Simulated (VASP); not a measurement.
# Rb (C2/c) in VASP: notebook

Rb is run at these levels: BLYP; tasks: single point.

All numbers are computed with VASP 6.6.1; they aren't measurements. Logs are shortened: lines on timing, memory, paths and dates and some standing lists are left out, and cuts for length are marked.

## (1) The cell of the first run

The structure is monoclinic, space group C2/c (No. 15). The conventional cell has a = 4.597 Å, b = 12.426 Å, c = 6.769 Å, α = 90.00°, β = 109.66°, γ = 90.00°.

## (2) Single point, BLYP (91.04 Å³/atom)

INCAR reads:

```
SYSTEM = Rb
  AGGAC = 1.0
  AGGAX = 1.0
  ALDAC = 0.0
  ALDAX = 1.0
  ALGO = Normal
  EDIFF = 1E-6
  ENCUT = 520
  GGA = B5
  ISIF = 2
  ISMEAR = -1
  LASPH = .True.
  LCHARG = .False.
  LREAL = .False.
  LWAVE = .False.
  NBANDS = 16
  NELM = 100
  PREC = Accurate
  SIGMA = 0.1
```

KPOINTS reads:

```
k-points
0
Gamma
  8 8 6
  0 0 0
```

POSCAR reads:

```
Rb
1.0
   -4.3958997273      4.3902823391      2.2986024329
    4.3902823391     -4.3958997273      2.2986024329
    4.5104264152      4.5104264152     -2.3088906897
Rb
2
Direct
    0.9998185559      0.0001814441      1.0000000000
    0.7501814441      0.2498185559      0.5000000000
```

Potentials or basis: VASP PAW PBE potentials, release 64 (Rb_sv).

Run with:

```sh
$ cat potpaw_PBE.64/Rb_sv/POTCAR > POTCAR
$ mpirun -np 1 vasp_std > vasp.out
```

OUTCAR:

```text
SYSTEM = Rb
   EDIFF = 1E-6
   ENCUT = 520
   GGA = B5
   ISIF = 2
   ISMEAR = -1
   LASPH = .True.
   LREAL = .False.
   NELM = 100
   PREC = Accurate

 ion  position               nearest neighbor table
   1  1.000  0.000  0.000-   2 4.60   2 4.60   2 4.60   2 4.60   2 5.62   2 5.62   2 5.64   2 5.64

   2  0.750  0.250  0.500-   1 4.60   1 4.60   1 4.60   1 4.60   1 5.62   1 5.62   1 5.64   1 5.64

  Warning from LATTYP: Got some problem with cell dimensions!
  Tried to take original basis but could not verify dimensions!
  LATTYP: Found a base centered monoclinic cell.
 ALAT       =     4.5972117298
 B/A-ratio  =     2.7028421944
 C/A-ratio  =     1.4724725530
 COS(beta)  =    -0.3364177291

  Lattice vectors:

 A1 = (   4.3958997273,  -4.3902823391,  -2.2986024329)
 A2 = (  -4.3902823391,   4.3958997273,  -2.2986024329)
 A3 = (   4.5048090270,   4.5048090270,   2.2883141761)

Analysis of symmetry for initial positions (statically):
=====================================================================
 Subroutine PRICEL returns:
 Original cell was already a primitive cell.

 Routine SETGRP: Setting up the symmetry group for a
 base centered monoclinic supercell.

 Subroutine GETGRP returns: Found  4 space group operations
 (whereof  2 operations were pure point group operations)
 out of a pool of  4 trial point group operations.

The static configuration has the point symmetry C_2 .
 The point group associated with its full space group is C_2h.

Analysis of symmetry for dynamics (positions and initial velocities):
=====================================================================
 Subroutine PRICEL returns:
 Original cell was already a primitive cell.

 Routine SETGRP: Setting up the symmetry group for a
 base centered monoclinic supercell.

 Subroutine GETGRP returns: Found  4 space group operations
 (whereof  2 operations were pure point group operations)
 out of a pool of  4 trial point group operations.

The dynamic configuration has the point symmetry C_2 .
 The point group associated with its full space group is C_2h.

 Subroutine INISYM returns: Found  4 space group operations
 (whereof  2 operations are pure point group operations),
 and found     1 'primitive' translations

----------------------------------------------------------------------------------------

                                     Primitive cell

  volume of cell :     182.0706

  direct lattice vectors                    reciprocal lattice vectors
    -4.395899727  4.390282339  2.298602433    -0.001197476  0.112617603  0.217659626
     4.390282339 -4.395899727  2.298602433     0.112617603 -0.001197476  0.217659626
     4.510426415  4.510426415 -2.308890690     0.110923646  0.110923646  0.000271078

  length of vectors
     6.624355559  6.624355559  6.783720890     0.245071155  0.245071155  0.156869959

  position of ions in fractional coordinates (direct lattice)
     0.999818556  0.000181444  1.000000000
     0.750181444  0.249818556  0.500000000

  ion indices of the primitive-cell ions
   primitive index   ion index
                 1           1
                 2           2

----------------------------------------------------------------------------------------

 KPOINTS: k-points

Automatic generation of k-mesh.
 Grid dimensions read from file:
 generate k-points for:    8    8    6

 Generating k-lattice:

  Cartesian coordinates                     Fractional coordinates (reciprocal lattice)
    -0.000149684  0.014077200  0.027207453     0.125000000 -0.000000000  0.000000000
     0.014077200 -0.000149684  0.027207453    -0.000000000  0.125000000  0.000000000
     0.018487274  0.018487274  0.000045180     0.000000000  0.000000000  0.166666667

  Length of vectors
     0.030633894  0.030633894  0.026144993

  Shift w.r.t. Gamma in fractional coordinates (k-lattice)
     0.000000000  0.000000000  0.000000000

 Subroutine IBZKPT returns following result:
 ===========================================

 Found    114 irreducible k-points:

 Following reciprocal coordinates:
            Coordinates               Weight
  0.000000  0.000000  0.000000      1.000000
  0.125000  0.000000  0.000000      4.000000
  0.250000  0.000000  0.000000      4.000000
  0.375000  0.000000  0.000000      4.000000
  0.500000  0.000000  0.000000      2.000000
  0.125000  0.125000  0.000000      2.000000
[... 16 lines left out ...]
  0.125000 -0.000000  0.166667      4.000000
  0.250000  0.000000  0.166667      4.000000
 [... further k-points ...]
   k-points           NKPTS =    114   k-points in BZ     NKDIM =    114   number of bands    NBANDS=     16
   number of dos      NEDOS =    301   number of ions     NIONS =      2
   total plane-waves  NPLWV = 125000
   dimension x,y,z NGX =    50 NGY =   50 NGZ =   50
   dimension x,y,z NGXF=   100 NGYF=  100 NGZF=  100
   ions per type =               2
   NGX,Y,Z   is equivalent  to a cutoff of  12.55, 12.55, 12.25 a.u.
   NGXF,Y,Z  is equivalent  to a cutoff of  25.10, 25.10, 24.51 a.u.
 SYSTEM =  Rb
   PREC   = accura    normal or accurate (medium, high low for compatibility)
   ISTART =      0    job   : 0-new  1-cont  2-samecut
   ICHARG =      2    charge: 1-file 2-atom 10-const
   ISPIN  =      1    spin polarized calculation?
   LNONCOLLINEAR =      F non collinear calculations
   LSORBIT =      F    spin-orbit coupling
   LASPH  =      T    aspherical Exc in radial PAW
   ENCUT  =  520.0 eV  38.22 Ry    6.18 a.u.  12.32 12.32 12.61*2*pi/ulx,y,z
   NELM   =    100;   NELMIN=  2; NELMDL= -5     # of ELM steps
   EDIFF  = 0.1E-05   stopping-criterion for ELM
   LREAL  =      F    real-space projection
   EDIFFG = 0.1E-04   stopping-criterion for IOM
   NSW    =      0    number of steps for IOM
   IBRION =     -1    ionic relax: 0-MD 1-quasi-New 2-CG
   NFREE  =      0    steps in history (QN), initial steepest desc. (CG)
   ISIF   =      2    stress and relaxation
   ISYM   =      2    0-nonsym 1-usesym 2-fastsym
   POTIM  = 0.5000    time-step for ionic-motion
   TEBEG  =    0.0;   TEEND  =   0.0 temperature during run
   PSTRESS=    0.0 pullay stress
   NELECT =      18.0000    total number of electrons
   NUPDOWN=      -1.0000    fix difference up-down
   EMIN   =  10.00;   EMAX   =-10.00  energy-range for DOS
   EFERMI =   0.00;   METHOD = LEGACY
   ISMEAR =    -1;   SIGMA  =   0.10  broadening in eV -4-tet -1-fermi 0-gaus
   EFERMI_NEDOS =   21; number of points for ismear=-14 and -15
   IALGO  =     38    algorithm
   IMIX   =      4    mixing-type and parameters
     AMIX     =   0.40;   BMIX     =  1.00
     AMIX_MAG =   1.60;   BMIX_MAG =  1.00
  volume/ion in A,a.u.               =      91.04       614.34
  Fermi-wavevector in a.u.,A,eV,Ry     =   0.756982  1.430489  7.796439  0.573022
  Thomas-Fermi vector in A             =   1.855226
   LORBIT       =      0    0 simple, 1 ext, 2 COOP (PROOUT), +10 PAW based schemes
   GGA     = B5    functional components
   LHFCALC =     F    Hartree Fock is set to
   AEXX    =    0.0000 exact exchange contribution
   IVDW    =     0    specifies the selected vdW correction
   LEPSILON=     F    determine dielectric tensor
   LRPA    =     F    only Hartree local field effects (RPA)
 non-spin polarized calculation
  energy-cutoff  :      520.00
  volume of cell :      182.07
 maximum number of plane-waves:      4937
 NGX is ok and might be reduce to    50

 number of electron      18.0000000 magnetization

 Free energy of the ion-electron system (eV)
  ---------------------------------------------------
  ext. energy  EPLUGINS =         0.00000000
  ---------------------------------------------------
  free energy    TOTEN  =        -1.13018405 eV

  energy without entropy =       -1.07396893  energy(sigma->0) =       -1.10207649

 E-fermi :   0.4598     XC(G=0):  -5.0425

 val. band max:        0.4565568198   @ k =  -0.2500   0.5000   0.3333
 cond. band min:       0.4600233553   @ k =  -0.2500   0.3750   0.3333
 fundamental gap:      0.0034665355
 Fermi energy:         0.4597555154

 k-point     1 :       0.0000    0.0000    0.0000
  band No.  band energies     occupation
      1     -28.6309      2.00000
      2     -28.6209      2.00000
      3     -12.8299      2.00000
      4     -12.8245      2.00000
      5     -12.7190      2.00000
      6     -12.7173      2.00000
[... 8 lines left out ...]
     15       3.2677      0.00000
     16       4.9254      0.00000

 k-point     2 :       0.1250    0.0000    0.0000
  band No.  band energies     occupation
      1     -28.6299      2.00000
      2     -28.6206      2.00000
      3     -12.8263      2.00000
      4     -12.8193      2.00000
      5     -12.7272      2.00000
      6     -12.7215      2.00000
[... 8 lines left out ...]
     15       3.3252      0.00000
     16       4.1351      0.00000

 k-point     3 :       0.2500    0.0000    0.0000
  band No.  band energies     occupation
      1     -28.6274      2.00000
      2     -28.6197      2.00000
      3     -12.8206      2.00000
      4     -12.8056      2.00000
      5     -12.7696      2.00000
      6     -12.7622      2.00000
[... 8 lines left out ...]
     15       3.2525      0.00000
     16       3.5777      0.00000

 k-point     4 :       0.3750    0.0000    0.0000
  band No.  band energies     occupation
      1     -28.6246      2.00000
      2     -28.6191      2.00000
      3     -12.8211      2.00000
      4     -12.8156      2.00000
      5     -12.8104      2.00000
      6     -12.7726      2.00000
[... 8 lines left out ...]
     15       3.2249      0.00000
     16       3.5405      0.00000
[... 324 lines left out ...]
 k-point    22 :      -0.0000   -0.0000    0.1667
  band No.  band energies     occupation
      1     -28.6302      2.00000
      2     -28.6216      2.00000
      3     -12.8232      2.00000
      4     -12.8181      2.00000
      5     -12.7292      2.00000
      6     -12.7258      2.00000
[... 8 lines left out ...]
     15       3.1607      0.00000
     16       4.8712      0.00000

 k-point    23 :       0.1250   -0.0000    0.1667
  band No.  band energies     occupation
      1     -28.6288      2.00000
      2     -28.6216      2.00000
      3     -12.8205      2.00000
      4     -12.8039      2.00000
      5     -12.7462      2.00000
      6     -12.7277      2.00000
[... 8 lines left out ...]
     15       3.2756      0.00000
     16       4.1506      0.00000

 k-point    24 :       0.2500    0.0000    0.1667
  band No.  band energies     occupation
      1     -28.6261      2.00000
      2     -28.6210      2.00000
      3     -12.8171      2.00000
      4     -12.7898      2.00000
      5     -12.7779      2.00000
      6     -12.7546      2.00000
[... 8 lines left out ...]
     15       3.5149      0.00000
     16       3.6493      0.00000

 [... further k-points ...]

------------------------ aborting loop because EDIFF is reached ----------------------------------------

  FORCE on cell =-STRESS in cart. coord.  units (eV):
  Direction    XX          YY          ZZ          XY          YZ          ZX
  --------------------------------------------------------------------------------------
  -------------------------------------------------------------------------------------
  Total        0.3039933      0.3039933      0.4231399      0.0345240     -0.0080980     -0.0080980
  in kB        2.6750672      2.6750672      3.7235285      0.3038027     -0.0712600     -0.0712600
  external PRESSURE =       3.0245543 kB  Pullay stress =       0.0000000 kB

 VOLUME and BASIS-vectors are now :
 -----------------------------------------------------------------------------
  energy-cutoff  :      520.00
  volume of cell :      182.07
      direct lattice vectors                 reciprocal lattice vectors
    -4.395899727  4.390282339  2.298602433    -0.001197476  0.112617603  0.217659626
     4.390282339 -4.395899727  2.298602433     0.112617603 -0.001197476  0.217659626
     4.510426415  4.510426415 -2.308890690     0.110923646  0.110923646  0.000271078

 POSITION                                       TOTAL-FORCE (eV/Angst)
 -----------------------------------------------------------------------------------
     -4.39431      4.38869      2.29860        -0.000197      0.000197      0.000000
      0.05426      4.45054      1.14416         0.000197     -0.000197     -0.000000
 -----------------------------------------------------------------------------------
    total drift:                               -0.000000     -0.000000     -0.000000

  FREE ENERGIE OF THE ION-ELECTRON SYSTEM (eV)
  ---------------------------------------------------
  free  energy   TOTEN  =        -1.1301840538 eV

  energy  without entropy=       -1.0739689303  energy(sigma->0) =       -1.10207649
```

It took 3.1 min on 1 thread of Intel Xeon 6975P-C (Granite Rapids), shared host; peak memory 0.51 GiB.

Results:

```yaml
Free_energy: -1.1302 eV
Pressure: 0.3 GPa
Band_gap_on_the_k_mesh: zero (bands 9 and 10 overlap by 1.56 eV)
```

Stress tensor (GPa, compression positive):
```
 0.27  0.03 -0.01
 0.03  0.27 -0.01
-0.01 -0.01  0.37
```

Caveat: the PAW data sets were made with another functional, which shifts forces and pressure a little.

## (3) Single point, BLYP (95.17 Å³/atom)

This run uses another cell than the first one, of 95.17 Å³/atom.

INCAR reads:

```
PREC     = Accurate       # precision mode
ENCUT    = 520            # plane-wave cutoff, eV
EDIFF    = 1E-7           # SCF threshold, eV
ISMEAR   = -1             # smearing method
SIGMA    = 0.1            # smearing width, eV
LREAL    = False          # projectors in reciprocal space
LASPH    = True           # aspherical terms in the spheres
NELM     = 80             # most SCF steps
ALGO     = Normal         # electronic algorithm
ISIF     = 2              # what is computed and relaxed
LWAVE    = False          # write WAVECAR
LCHARG   = False          # write CHGCAR
GGA      = B5             # functional
ALDAX    = 1.0          
AGGAX    = 1.0          
AGGAC    = 1.0          
ALDAC    = 0.0          
NBANDS   = 16             # bands
```

KPOINTS reads:

```
regular mesh
0
Gamma
  8 8 6
```

POSCAR reads:

```
Rb
1.0
   -4.4615198454      4.4558186032      2.3329149906
    4.4558186032     -4.4615198454      2.3329149906
    4.5777561389      4.5777561389     -2.3433568261
Rb
2
Direct
    0.9998185559      0.0001814441      1.0000000000
    0.7501814441      0.2498185559      0.5000000000
```

Potentials or basis: VASP PAW PBE potentials, release 64 (Rb_sv).

Run with:

```sh
$ cat potpaw_PBE.64/Rb_sv/POTCAR > POTCAR
$ mpirun -np 1 vasp_std > vasp.out
```

Wall time 4.1 min (1 thread of Intel Xeon 6975P-C (Granite Rapids), shared host); peak memory 0.54 GiB.

It converged, with:

```
Free energy            : -1.1428 eV
Pressure               : 0.2 GPa
Band gap on the k mesh : zero (bands 9 and 10 overlap by 1.53 eV)
```

Levels at points of the mesh, in eV from the Fermi level:
| k point | band 6 | band 7 | band 8 | band 9 | band 10 | band 11 | band 12 | band 13 |
| --- | --- | --- | --- | --- | --- | --- | --- | --- |
| (0.00, 0.00, 0.00) | -13.19 | -13.18 | -13.18 | -1.91 | 1.00 | 1.44 | 2.17 | 2.35 |
| (0.50, 0.00, 0.00) | -13.23 | -13.22 | -13.18 | 0.24 | 0.70 | 1.22 | 1.81 | 2.24 |
| (0.50, 0.50, 0.00) | -13.24 | -13.17 | -13.17 | -0.80 | -0.79 | 2.04 | 2.05 | 2.17 |
| (0.00, 0.00, 0.50) | -13.24 | -13.17 | -13.17 | -0.85 | -0.85 | 2.09 | 2.09 | 2.29 |
| (0.50, 0.00, 0.50) | -13.23 | -13.22 | -13.18 | 0.23 | 0.70 | 1.22 | 1.81 | 2.25 |
| (0.50, 0.50, 0.50) | -13.18 | -13.18 | -13.18 | -0.24 | -0.24 | 0.52 | 0.52 | 2.79 |

Caveat: the PAW data sets were made with another functional, which shifts forces and pressure a little.

## (4) Single point, BLYP (99.31 Å³/atom)

This run uses another cell than the first one, of 99.31 Å³/atom.

INCAR reads:

```
AGGAC = 1.0
AGGAX = 1.0
ALDAC = 0.0
ALDAX = 1.0
ALGO = Normal
EDIFF = 1E-7
ENCUT = 520
GGA = B5
ISIF = 2
ISMEAR = -1
LASPH = T
LCHARG = T
LELF = T
LREAL = F
LVHAR = T
LWAVE = F
NBANDS = 16
NELM = 80
PREC = Accurate
SIGMA = 0.1
```

KPOINTS reads:

```
k-points
0
Gamma
  8 8 6
```

POSCAR reads:

```
Rb
1.0
   -4.5252644554      4.5194817559      2.3662468509
    4.5194817559     -4.5252644554      2.3662468509
    4.6431614917      4.6431614917     -2.3768378757
Rb
2
Direct
    0.9998185559      0.0001814441      1.0000000000
    0.7501814441      0.2498185559      0.5000000000
```

Run with:

```sh
$ cat potpaw_PBE.64/Rb_sv/POTCAR > POTCAR
$ mpirun -np 1 vasp_std > vasp.out
```

It took 5.5 min on 1 thread of Intel Xeon 6975P-C (Granite Rapids), shared host; peak memory 0.57 GiB.

It converged, with:

* Free energy: -1.1498 eV
* Pressure: 0.1 GPa
* Band gap on the k mesh: zero (bands 9 and 10 overlap by 1.50 eV)

Levels at points of the mesh, in eV from the Fermi level:
```csv
k point,band 5,band 6,band 7,band 8,band 9,band 10,band 11,band 12,band 13,band 14
"(0.00, 0.00, 0.00)",-13.20,-13.20,-13.19,-13.19,-1.85,1.04,1.41,2.09,2.28,2.35
"(0.50, 0.00, 0.00)",-13.28,-13.24,-13.23,-13.20,0.24,0.69,1.25,1.78,2.20,2.34
"(0.50, 0.50, 0.00)",-13.25,-13.25,-13.19,-13.19,-0.78,-0.77,2.03,2.04,2.14,2.14
"(0.00, 0.00, 0.50)",-13.25,-13.25,-13.19,-13.19,-0.82,-0.82,2.08,2.08,2.25,2.25
"(0.50, 0.00, 0.50)",-13.28,-13.24,-13.23,-13.20,0.24,0.68,1.25,1.78,2.21,2.34
"(0.50, 0.50, 0.50)",-13.20,-13.20,-13.19,-13.19,-0.24,-0.24,0.52,0.52,2.77,2.77
```

Caveat: the PAW data sets were made with another functional, which shifts forces and pressure a little.

## (5) Summary

```csv
cell,gap on the mesh (eV),pressure (GPa)
"a = 6.624, b = 6.624, c = 6.784 Å, angles 96.8, 96.8, 139.4°, 2 atoms",none,0.3
"a = 6.723, b = 6.723, c = 6.885 Å, angles 96.8, 96.8, 139.4°, 2 atoms",none,0.2
"a = 6.819, b = 6.819, c = 6.983 Å, angles 96.8, 96.8, 139.4°, 2 atoms",none,0.1
```

Alike in all rows: task single point; level BLYP; potentials or basis VASP PAW PBE potentials, release 64 (Rb_sv); no spin polarisation; k mesh 8 × 8 × 6; cutoff (eV) 520; smearing fermi-dirac 0.1 eV.

Caveats: the PAW data sets were made with another functional, which shifts forces and pressure a little.

Total energies depend on the potentials used, so only differences within one code and one set of settings carry meaning.
